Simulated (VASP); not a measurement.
# Ge (Im-3m) in VASP: notebook, part 2 of 2

VASP 6.6.1.

**4. Single point, PBE**

This run uses another cell than the first one, of 19.14 Å³/atom.

File POSCAR:

```
Ge
1.0
   -1.6852042890      1.6852042890      1.6852042890
    1.6852042890     -1.6852042890      1.6852042890
    1.6852042890      1.6852042890     -1.6852042890
Ge
1
Direct
    0.0000000000      0.0000000000      0.0000000000
```

File INCAR.step1:

```
PREC     = Accurate       # precision mode
ENCUT    = 520            # plane-wave cutoff, eV
EDIFF    = 1E-6           # SCF threshold, eV
ISMEAR   = -1             # smearing method
SIGMA    = 0.03           # smearing width, eV
LREAL    = False          # projectors in reciprocal space
LASPH    = True           # aspherical terms in the spheres
NELM     = 100            # most SCF steps
ALGO     = Normal         # electronic algorithm
ISIF     = 2              # what is computed and relaxed
LWAVE    = False          # write WAVECAR
LCHARG   = True           # write CHGCAR
GGA      = PE             # functional
NBANDS   = 13             # bands
```

File KPOINTS.step1:

```
regular mesh
0
Gamma
  20 20 20
```

File INCAR.step2:

```
PREC     = Accurate       # precision mode
ENCUT    = 520            # plane-wave cutoff, eV
EDIFF    = 1E-6           # SCF threshold, eV
ISMEAR   = -5             # smearing method
SIGMA    = 0.03           # smearing width, eV
LREAL    = False          # projectors in reciprocal space
LASPH    = True           # aspherical terms in the spheres
NELM     = 100            # most SCF steps
ALGO     = Normal         # electronic algorithm
ISIF     = 2              # what is computed and relaxed
LWAVE    = False          # write WAVECAR
LCHARG   = False          # write CHGCAR
GGA      = PE             # functional
LORBIT   = 11             # projections on sites
NEDOS    = 2001           # points of the DOS
ICHARG   = 11             # starting density
```

File KPOINTS.step2:

```
regular mesh
0
Gamma
  30 30 30
```

Potentials or basis: VASP PAW PBE potentials, release 64 (Ge_d).

On the command line:

```sh
cat potpaw_PBE.64/Ge_d/POTCAR > POTCAR
cp INCAR.step1 INCAR
cp KPOINTS.step1 KPOINTS
mpirun -np 1 vasp_std > vasp.out
cp INCAR.step2 INCAR
cp KPOINTS.step2 KPOINTS
mpirun -np 1 vasp_std > vasp.out
```

OUTCAR:

```text
PREC = Accurate
   ENCUT = 520
   EDIFF = 1E-6
   ISMEAR = -5
   LREAL = False
   LASPH = True
   NELM = 100
   ISIF = 2
   GGA = PE
   LORBIT = 11
   ICHARG = 11

 ion  position               nearest neighbor table
   1  0.000  0.000  0.000-

  LATTYP: Found a body centered cubic cell.
 ALAT       =     3.3704085780

  Lattice vectors:

 A1 = (  -1.6852042890,   1.6852042890,   1.6852042890)
 A2 = (   1.6852042890,  -1.6852042890,   1.6852042890)
 A3 = (   1.6852042890,   1.6852042890,  -1.6852042890)

Analysis of symmetry for initial positions (statically):
=====================================================================
 Subroutine PRICEL returns:
 Original cell was already a primitive cell.

 Routine SETGRP: Setting up the symmetry group for a
 body centered cubic supercell.

 Subroutine GETGRP returns: Found 48 space group operations
 (whereof 48 operations were pure point group operations)
 out of a pool of 48 trial point group operations.

The static configuration has the point symmetry O_h .

Analysis of symmetry for dynamics (positions and initial velocities):
=====================================================================
[... 174 lines left out ...]
      8      15.6363      0.00000
      9      15.6363      0.00000
     10      21.4638      0.00000
     11      21.4638      0.00000
[... 309 lines left out ...]
 k-point    24 :       0.2667    0.0333    0.0000
  band No.  band energies     occupation
      1     -18.1495      2.00000
      2     -18.1191      2.00000
      3     -18.0617      2.00000
      4     -18.0534      2.00000
      5     -18.0520      2.00000
      6      -4.3010      2.00000
      7       7.2032     -0.01021
      8      12.0394      0.00000
      9      13.9163      0.00000
     10      17.2692      0.00000
     11      17.6770      0.00000

 [... further k-points ...]

------------------------ aborting loop because EDIFF is reached ----------------------------------------

  FORCE on cell =-STRESS in cart. coord.  units (eV):
  Direction    XX          YY          ZZ          XY          YZ          ZX
  --------------------------------------------------------------------------------------
  -------------------------------------------------------------------------------------
  Total        0.1797471      0.1797471      0.1797471      0.0000000      0.0000000      0.0000000
  in kB       15.0437093     15.0437093     15.0437093      0.0000000      0.0000000      0.0000000
  external PRESSURE =      15.0437093 kB  Pullay stress =       0.0000000 kB

 VOLUME and BASIS-vectors are now :
 -----------------------------------------------------------------------------
  energy-cutoff  :      520.00
  volume of cell :       19.14
      direct lattice vectors                 reciprocal lattice vectors
    -1.685204289  1.685204289  1.685204289     0.000000000  0.296699933  0.296699933
     1.685204289 -1.685204289  1.685204289     0.296699933  0.000000000  0.296699933
     1.685204289  1.685204289 -1.685204289     0.296699933  0.296699933  0.000000000

 POSITION                                       TOTAL-FORCE (eV/Angst)
 -----------------------------------------------------------------------------------
      0.00000      0.00000      0.00000         0.000000     -0.000000      0.000000
 -----------------------------------------------------------------------------------
    total drift:                               -0.000000      0.000000      0.000000

  FREE ENERGIE OF THE ION-ELECTRON SYSTEM (eV)
  ---------------------------------------------------
  free  energy   TOTEN  =        -4.1792373301 eV

  energy  without entropy=       -4.1792373301  energy(sigma->0) =       -4.17923733

 total charge

# of ion       s       p       d       tot
------------------------------------------
    1        1.267   0.891  10.017  12.176
```

Run time: 94 s. Hardware: 1 thread of Intel Xeon Platinum 8488C (Sapphire Rapids), shared host; peak memory 0.32 GiB.

What came out:

```
Valence electrons inside the program's atomic spheres : Ge 12.18
```

Caveat: tetrahedron occupations give inexact forces and stress in metals.

**5. Summary**

| task | cell | k mesh for the DOS | occupations for the DOS | gap on the mesh (eV) | pressure (GPa) |
| --- | --- | --- | --- | --- | --- |
| electric field gradients | a = 2.938 Å, angles 109.5°, 1 atom | - | - | none | -1.2 |
| electric field gradients | a = 2.957 Å, angles 109.5°, 1 atom | - | - | none | -2.3 |
| single point | a = 2.919 Å, angles 109.5°, 1 atom | 30 × 30 × 30 | tetrahedron | - | - |

Alike in all rows: level PBE; potentials or basis VASP PAW PBE potentials, release 64 (Ge_d); no spin polarisation; k mesh 20 × 20 × 20; cutoff (eV) 520; smearing fermi-dirac 0.03 eV.

Caveats: tetrahedron occupations give inexact forces and stress in metals (at least some runs).

Total energies depend on the potentials used, so only differences within one code and one set of settings carry meaning.
